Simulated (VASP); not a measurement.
# Ge (P6_3/mmc) in VASP: a series of runs

Ge is run at these levels: PBE; tasks: single point.

All numbers are computed with VASP 6.6.1; they aren't measurements. Logs are shortened: lines on timing, memory, paths and dates and some standing lists are left out, and cuts for length are marked.

## Step 1: The cell of the first run

Symmetry: P6_3/mmc, No. 194, hexagonal system. Conventional cell: a = 3.944 Å, b = 3.944 Å, c = 6.510 Å, α = 90.00°, β = 90.00°, γ = 120.00°. Within 3.2 Å of Ge (site symmetry 3m) lie 4 Ge at 2.42 to 2.44 Å.

## Step 2: Single point, PBE (volume scaled by 0.96)

The input, INCAR:

```
PREC = Accurate
ENCUT = 520
EDIFF = 1E-6
ISMEAR = -1
SIGMA = 0.05
LREAL = False
LASPH = True
NELM = 80
ALGO = Normal
ISIF = 2
LWAVE = False
LCHARG = False
GGA = PE
NBANDS = 36
```

The input, KPOINTS:

```
Automatic mesh
0
Gamma
  11 11 6
```

The input, POSCAR:

```
Ge
1.0
    3.9435577898      0.0000000000      0.0000000000
   -1.9717788949      3.4152212273      0.0000000000
    0.0000000000      0.0000000000      6.5101862333
Ge
4
Direct
    0.6666666667      0.3333333333      0.0629012500
    0.3333333333      0.6666666667      0.5629012500
    0.6666666667      0.3333333333      0.4370987500
    0.3333333333      0.6666666667      0.9370987500
```

Potentials or basis: VASP PAW PBE potentials, release 64 (Ge_d).

The run is started by

```sh
$ cat potpaw_PBE.64/Ge_d/POTCAR > POTCAR
$ mpirun -np 1 vasp_std > vasp.out
```

OUTCAR:

```text
PREC = Accurate
   ENCUT = 520
   EDIFF = 1E-6
   ISMEAR = -1
   LREAL = False
   LASPH = True
   NELM = 80
   ISIF = 2
   GGA = PE

 ion  position               nearest neighbor table
   1  0.667  0.333  0.063-   4 2.42   4 2.42   4 2.42   3 2.44
   2  0.333  0.667  0.563-   3 2.42   3 2.42   3 2.42   4 2.44
   3  0.667  0.333  0.437-   2 2.42   2 2.42   2 2.42   1 2.44
   4  0.333  0.667  0.937-   1 2.42   1 2.42   1 2.42   2 2.44

  LATTYP: Found a hexagonal cell.
 ALAT       =     3.9435577898
 C/A-ratio  =     1.6508408347

  Lattice vectors:

 A1 = (   3.9435577898,   0.0000000000,   0.0000000000)
 A2 = (  -1.9717788949,   3.4152212273,   0.0000000000)
 A3 = (   0.0000000000,   0.0000000000,   6.5101862333)

Analysis of symmetry for initial positions (statically):
=====================================================================
 Subroutine PRICEL returns:
 Original cell was already a primitive cell.

 Routine SETGRP: Setting up the symmetry group for a
 hexagonal supercell.

 Subroutine GETGRP returns: Found 24 space group operations
 (whereof 12 operations were pure point group operations)
 out of a pool of 24 trial point group operations.

The static configuration has the point symmetry D_3d.
 The point group associated with its full space group is D_6h.

Analysis of symmetry for dynamics (positions and initial velocities):
=====================================================================
 Subroutine PRICEL returns:
 Original cell was already a primitive cell.

 Routine SETGRP: Setting up the symmetry group for a
 hexagonal supercell.

 Subroutine GETGRP returns: Found 24 space group operations
 (whereof 12 operations were pure point group operations)
 out of a pool of 24 trial point group operations.

The dynamic configuration has the point symmetry D_3d.
 The point group associated with its full space group is D_6h.

 Subroutine INISYM returns: Found 24 space group operations
 (whereof 12 operations are pure point group operations),
 and found     1 'primitive' translations

----------------------------------------------------------------------------------------

                                     Primitive cell

  volume of cell :      87.6800

  direct lattice vectors                    reciprocal lattice vectors
     3.943557790  0.000000000  0.000000000     0.253578127  0.146403400  0.000000000
    -1.971778895  3.415221227  0.000000000     0.000000000  0.292806800  0.000000000
     0.000000000  0.000000000  6.510186233     0.000000000  0.000000000  0.153605437

  length of vectors
     3.943557790  3.943557790  6.510186233     0.292806800  0.292806800  0.153605437

  position of ions in fractional coordinates (direct lattice)
     0.666666667  0.333333333  0.062901250
     0.333333333  0.666666667  0.562901250
     0.666666667  0.333333333  0.437098750
     0.333333333  0.666666667  0.937098750

  ion indices of the primitive-cell ions
   primitive index   ion index
                 1           1
                 2           2
                 3           3
                 4           4

----------------------------------------------------------------------------------------

 KPOINTS: Automatic mesh

Automatic generation of k-mesh.
 Grid dimensions read from file:
 generate k-points for:   11   11    6

 Generating k-lattice:

  Cartesian coordinates                     Fractional coordinates (reciprocal lattice)
     0.023052557  0.013309400  0.000000000     0.090909091  0.000000000  0.000000000
     0.000000000  0.026618800  0.000000000     0.000000000  0.090909091  0.000000000
     0.000000000  0.000000000  0.025600906     0.000000000  0.000000000  0.166666667

  Length of vectors
     0.026618800  0.026618800  0.025600906

  Shift w.r.t. Gamma in fractional coordinates (k-lattice)
     0.000000000  0.000000000  0.000000000

 Subroutine IBZKPT returns following result:
 ===========================================

 Found     64 irreducible k-points:

 Following reciprocal coordinates:
            Coordinates               Weight
  0.000000  0.000000  0.000000      1.000000
  0.090909 -0.000000  0.000000      6.000000
  0.181818  0.000000  0.000000      6.000000
  0.272727 -0.000000  0.000000      6.000000
  0.363636 -0.000000  0.000000      6.000000
  0.454545  0.000000  0.000000      6.000000
[... 16 lines left out ...]
  0.090909  0.090909  0.166667     12.000000
  0.181818  0.090909  0.166667     24.000000
 [... further k-points ...]
   k-points           NKPTS =     64   k-points in BZ     NKDIM =     64   number of bands    NBANDS=     36
   number of dos      NEDOS =    301   number of ions     NIONS =      4
   total plane-waves  NPLWV =  43200
   dimension x,y,z NGX =    30 NGY =   30 NGZ =   48
   dimension x,y,z NGXF=    60 NGYF=   60 NGZF=   96
   ions per type =               4
   NGX,Y,Z   is equivalent  to a cutoff of  12.65, 12.65, 12.26 a.u.
   NGXF,Y,Z  is equivalent  to a cutoff of  25.29, 25.29, 24.51 a.u.
 SYSTEM =  unknown system
   PREC   = accura    normal or accurate (medium, high low for compatibility)
   ISTART =      0    job   : 0-new  1-cont  2-samecut
   ICHARG =      2    charge: 1-file 2-atom 10-const
   ISPIN  =      1    spin polarized calculation?
   LNONCOLLINEAR =      F non collinear calculations
   LSORBIT =      F    spin-orbit coupling
   LASPH  =      T    aspherical Exc in radial PAW
   ENCUT  =  520.0 eV  38.22 Ry    6.18 a.u.   7.33  7.33 12.10*2*pi/ulx,y,z
   NELM   =     80;   NELMIN=  2; NELMDL= -5     # of ELM steps
   EDIFF  = 0.1E-05   stopping-criterion for ELM
   LREAL  =      F    real-space projection
   EDIFFG = 0.1E-04   stopping-criterion for IOM
   NSW    =      0    number of steps for IOM
   IBRION =     -1    ionic relax: 0-MD 1-quasi-New 2-CG
   NFREE  =      0    steps in history (QN), initial steepest desc. (CG)
   ISIF   =      2    stress and relaxation
   ISYM   =      2    0-nonsym 1-usesym 2-fastsym
   POTIM  = 0.5000    time-step for ionic-motion
   TEBEG  =    0.0;   TEEND  =   0.0 temperature during run
   PSTRESS=    0.0 pullay stress
   NELECT =      56.0000    total number of electrons
   NUPDOWN=      -1.0000    fix difference up-down
   EMIN   =  10.00;   EMAX   =-10.00  energy-range for DOS
   EFERMI =   0.00;   METHOD = LEGACY
   ISMEAR =    -1;   SIGMA  =   0.05  broadening in eV -4-tet -1-fermi 0-gaus
   EFERMI_NEDOS =   21; number of points for ismear=-14 and -15
   IALGO  =     38    algorithm
   IMIX   =      4    mixing-type and parameters
     AMIX     =   0.40;   BMIX     =  1.00
     AMIX_MAG =   1.60;   BMIX_MAG =  1.00
  volume/ion in A,a.u.               =      21.92       147.92
  Fermi-wavevector in a.u.,A,eV,Ry     =   1.409843  2.664217 27.043711  1.987657
  Thomas-Fermi vector in A             =   2.531857
   LORBIT       =      0    0 simple, 1 ext, 2 COOP (PROOUT), +10 PAW based schemes
   GGA     = PE    functional components
   LHFCALC =     F    Hartree Fock is set to
   AEXX    =    0.0000 exact exchange contribution
   IVDW    =     0    specifies the selected vdW correction
   LEPSILON=     F    determine dielectric tensor
   LRPA    =     F    only Hartree local field effects (RPA)
 non-spin polarized calculation
  energy-cutoff  :      520.00
  volume of cell :       87.68
 maximum number of plane-waves:      2400
 NGX is ok and might be reduce to    30
   NGX = 15   NGY = 15   NGZ = 25

 number of electron      55.9999980 magnetization

 Free energy of the ion-electron system (eV)
  ---------------------------------------------------
  ext. energy  EPLUGINS =         0.00000000
  ---------------------------------------------------
  free energy    TOTEN  =       -17.86505822 eV

  energy without entropy =      -17.86426326  energy(sigma->0) =      -17.86466074

 E-fermi :   5.4653     XC(G=0): -10.0750

 val. band max:        5.4006441224   @ k =   0.0000   0.0000   0.0000
 cond. band min:       5.4923450045   @ k =   0.0000   0.0000   0.1667
 fundamental gap:      0.0917008821
 Fermi energy:         5.4652958610

 k-point     1 :       0.0000    0.0000    0.0000
  band No.  band energies     occupation
      1     -19.5947      2.00000
      2     -19.5947      2.00000
      3     -19.5527      2.00000
      4     -19.5521      2.00000
      5     -19.5521      2.00000
      6     -19.5388      2.00000
[... 28 lines left out ...]
     35      10.0049      0.00000
     36      11.5850      0.00000

 k-point     2 :       0.0909   -0.0000    0.0000
  band No.  band energies     occupation
      1     -19.6009      2.00000
      2     -19.5967      2.00000
      3     -19.5588      2.00000
      4     -19.5554      2.00000
      5     -19.5522      2.00000
      6     -19.5314      2.00000
[... 28 lines left out ...]
     35      10.3887      0.00000
     36      11.8924      0.00000

 k-point     3 :       0.1818    0.0000    0.0000
  band No.  band energies     occupation
      1     -19.6105      2.00000
      2     -19.6005      2.00000
      3     -19.5696      2.00000
      4     -19.5624      2.00000
      5     -19.5509      2.00000
      6     -19.5208      2.00000
[... 28 lines left out ...]
     35      11.0461      0.00000
     36      11.3668      0.00000

 k-point     4 :       0.2727   -0.0000    0.0000
  band No.  band energies     occupation
      1     -19.6159      2.00000
      2     -19.6034      2.00000
      3     -19.5806      2.00000
      4     -19.5688      2.00000
      5     -19.5457      2.00000
      6     -19.5130      2.00000
[... 28 lines left out ...]
     35      12.3744      0.00000
     36      12.4467      0.00000

 k-point     5 :       0.3636   -0.0000    0.0000
  band No.  band energies     occupation
      1     -19.6157      2.00000
      2     -19.6046      2.00000
      3     -19.5910      2.00000
      4     -19.5732      2.00000
      5     -19.5362      2.00000
      6     -19.5085      2.00000
[... 655 lines left out ...]
 k-point    22 :       0.4545    0.0000    0.1667
  band No.  band energies     occupation
      1     -19.6076      2.00000
      2     -19.6031      2.00000
      3     -19.5958      2.00000
      4     -19.5777      2.00000
      5     -19.5296      2.00000
      6     -19.5065      2.00000
[... 28 lines left out ...]
     35      14.0724      0.00000
     36      14.3495      0.00000

 k-point    23 :       0.0909    0.0909    0.1667
  band No.  band energies     occupation
      1     -19.6046      2.00000
      2     -19.5986      2.00000
      3     -19.5653      2.00000
      4     -19.5641      2.00000
      5     -19.5543      2.00000
      6     -19.5263      2.00000
[... 28 lines left out ...]
     35      11.1380      0.00000
     36      11.8755      0.00000

 k-point    24 :       0.1818    0.0909    0.1667
  band No.  band energies     occupation
      1     -19.6103      2.00000
      2     -19.6033      2.00000
      3     -19.5732      2.00000
      4     -19.5727      2.00000
      5     -19.5486      2.00000
      6     -19.5174      2.00000
[... 28 lines left out ...]
     35      11.5957      0.00000
     36      12.3405      0.00000

 [... further k-points ...]
[... 5 lines left out ...]
  --------------------------------------------------------------------------------------
  -------------------------------------------------------------------------------------
  Total        3.3260408      3.3260408      3.2863120     -0.0000000     -0.0000000      0.0000000
  in kB       60.7767802     60.7767802     60.0508159     -0.0000000     -0.0000000      0.0000000
  external PRESSURE =      60.5347921 kB  Pullay stress =       0.0000000 kB

 VOLUME and BASIS-vectors are now :
 -----------------------------------------------------------------------------
  energy-cutoff  :      520.00
  volume of cell :       87.68
      direct lattice vectors                 reciprocal lattice vectors
     3.943557790  0.000000000  0.000000000     0.253578127  0.146403400  0.000000000
    -1.971778895  3.415221227  0.000000000     0.000000000  0.292806800  0.000000000
     0.000000000  0.000000000  6.510186233     0.000000000  0.000000000  0.153605437

 POSITION                                       TOTAL-FORCE (eV/Angst)
 -----------------------------------------------------------------------------------
      1.97178      1.13841      0.40950        -0.000000     -0.000000      0.021520
     -0.00000      2.27681      3.66459         0.000000      0.000000      0.021520
      1.97178      1.13841      2.84559        -0.000000     -0.000000     -0.021520
     -0.00000      2.27681      6.10069         0.000000      0.000000     -0.021520
 -----------------------------------------------------------------------------------
    total drift:                               -0.000000      0.000000     -0.000000

  FREE ENERGIE OF THE ION-ELECTRON SYSTEM (eV)
  ---------------------------------------------------
  free  energy   TOTEN  =       -17.8650582231 eV

  energy  without entropy=      -17.8642632632  energy(sigma->0) =      -17.86466074
```

It took 3.8 min on 1 thread of AMD EPYC 7R13, shared host; peak memory 0.25 GiB.

What came out:

| Item | Value |
| --- | --- |
| Free energy | -17.8651 eV |
| Pressure | 6.1 GPa |
| Largest force | 0.022 eV/Å |
| Band gap on the k mesh | zero (filled and empty bands overlap) |

Forces in eV/Å, atoms in the order of the input:
```
Ge   0.000  0.000  0.022
Ge   0.000  0.000  0.022
Ge   0.000  0.000 -0.022
Ge   0.000  0.000 -0.022
```

## Step 3: Single point, PBE (volume scaled by 0.99)

The input, INCAR:

```
SYSTEM = Ge
PREC = Accurate
ENCUT = 520
EDIFF = 1E-7
ISMEAR = -1
SIGMA = 0.05
LREAL = .FALSE.
LASPH = .TRUE.
NELM = 80
ALGO = Normal
ISIF = 2
LWAVE = .FALSE.
LCHARG = .FALSE.
GGA = PE
NBANDS = 36
```

The input, KPOINTS:

```
Automatic mesh
0
G
  11 11 6
  0 0 0
```

The input, POSCAR:

```
Ge
1.0
    3.9842158910      0.0000000000      0.0000000000
   -1.9921079455      3.4504321757      0.0000000000
    0.0000000000      0.0000000000      6.5773062870
Ge
4
Direct
    0.6666666667      0.3333333333      0.0629012500
    0.3333333333      0.6666666667      0.5629012500
    0.6666666667      0.3333333333      0.4370987500
    0.3333333333      0.6666666667      0.9370987500
```

Potentials or basis: VASP PAW PBE potentials, release 64 (Ge_d).

The run is started by

```sh
$ cat potpaw_PBE.64/Ge_d/POTCAR > POTCAR
$ mpirun -np 1 vasp_std > vasp.out
```

Run time: 4.4 min. Hardware: 1 thread of AMD EPYC 7R13, shared host; peak memory 0.26 GiB.

Results (log left out):

| Quantity | Value |
| --- | --- |
| Free energy | -17.9481 eV |
| Pressure | 3.6 GPa |
| Largest force | 0.010 eV/Å |
| Band gap on the k mesh | zero (band 28 reaches 5.15 eV, above the bottom of band 29 at 5.10 eV) |

Forces on the atoms (eV/Å):
```
Ge   0.000  0.000  0.010
Ge   0.000  0.000  0.010
Ge   0.000  0.000 -0.010
Ge   0.000  0.000 -0.010
```

Stress tensor (GPa, compression positive):
```
3.63 0.00 0.00
0.00 3.63 0.00
0.00 0.00 3.54
```

Levels at points of the mesh, in eV from the Fermi level:
```
           k point  band 24  band 25  band 26  band 27  band 28  band 29  band 30  band 31  band 32  band 33
(0.00, 0.00, 0.00)    -1.55    -1.55    -0.22    -0.10     0.04     0.07     0.07     2.21     2.21     2.71
(0.00, 0.00, 0.50)    -4.87    -0.92    -0.92    -0.92    -0.92     0.67     0.67     3.33     3.33     3.33
```

(Continued in part 2 of 2.)
